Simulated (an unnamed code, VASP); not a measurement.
This is a calculation of Co for the unnamed code.

The input input.yaml:

```yaml
crystal:
  lattice:
    - [2.4873648738, 0.0, 0.0]
    - [-1.2436824369, 2.1541211692, 0.0]
    - [0.0, 0.0, 4.0632895034]
  atoms:
    - { symbol: Co, position: [0.3333333333, 0.6666666667, 0.740139] }
    - { symbol: Co, position: [0.6666666667, 0.3333333333, 0.259861] }
hamiltonian:
  xc: pbe
  pseudopotentials: { kind: paw }
kpoints:
  mp_grid: { grid: [12, 12, 7] }
scf:
  occupations: { method: fermi_dirac, width: 0.05 }
output:
  forces: true
  stress: true
  eigenvalues: true
```

Potentials or basis: unnamed-code PAW.

Run with:

```sh
$ dft run input.yaml --threads 2 --pin off --max-ram 5632MiB --backend cpu --events-out ev --progress --plain --runs-dir out
```

Task: Translate it to VASP 6.6.1. Potentials there: VASP PAW PBE potentials, release 64 (Co_sv).

Result: As run (the cutoff follows the program's own potentials):

Contents of INCAR:

```
SYSTEM = Co
PREC = Accurate
ENCUT = 690
EDIFF = 1E-6
ISMEAR = -1
SIGMA = 0.05
LREAL = .FALSE.
LASPH = .TRUE.
NELM = 120
ALGO = Normal
ISIF = 2
LWAVE = .FALSE.
LCHARG = .FALSE.
GGA = PE
NBANDS = 24
GGA_COMPAT = .FALSE.
```

The input KPOINTS:

```
Automatic mesh
0
G
  12 12 7
  0 0 0
```

File POSCAR:

```
Co
1.0
    2.4873648738      0.0000000000      0.0000000000
   -1.2436824369      2.1541211692      0.0000000000
    0.0000000000      0.0000000000      4.0632895034
Co
2
Direct
    0.3333333333      0.6666666667      0.7401390000
    0.6666666667      0.3333333333      0.2598610000
```

Potentials or basis: VASP PAW PBE potentials, release 64 (Co_sv).

The run is started by

```sh
$ cat potpaw_PBE.64/Co_sv/POTCAR > POTCAR
$ mpirun -np 1 vasp_std > vasp.out
```

Both were run:

|  | VASP | unnamed code | unnamed code less VASP |
| --- | --- | --- | --- |
| gap on the k mesh at the Fermi level (eV) | none | none | - |
| pressure (GPa) | -12.1 | -10.9 | +1.24 |
| traceless stress, the component that is largest in VASP (GPa) | -1.56 | -1.58 | -0.020 |
| rms of the force components (eV/Å) | 0.347 | 0.348 | +0.0013 |

Atom by atom the forces differ by 0.001 eV/Å (rms over components). A gap of «none» marks a metal or a gap that the smearing closes.

Time and hardware:

|  | unnamed code | VASP |
| --- | --- | --- |
| wall time | 1.2 s | not given |
| run on | 2 threads | 1 core |
| processor | Arm Neoverse V2 | Intel Xeon Platinum 8259CL (Skylake/Cascade Lake) |
| launch command | `dft run input.yaml --threads 2 --pin off --max-ram 5632MiB --backend cpu --events-out ev --progress --plain --runs-dir out` | `mpirun -np 1 vasp_std > vasp.out` |

Each run was timed once on a host shared with other jobs, which can slow it. A run may also have computed things that aren't shown. The unnamed code was a development build.
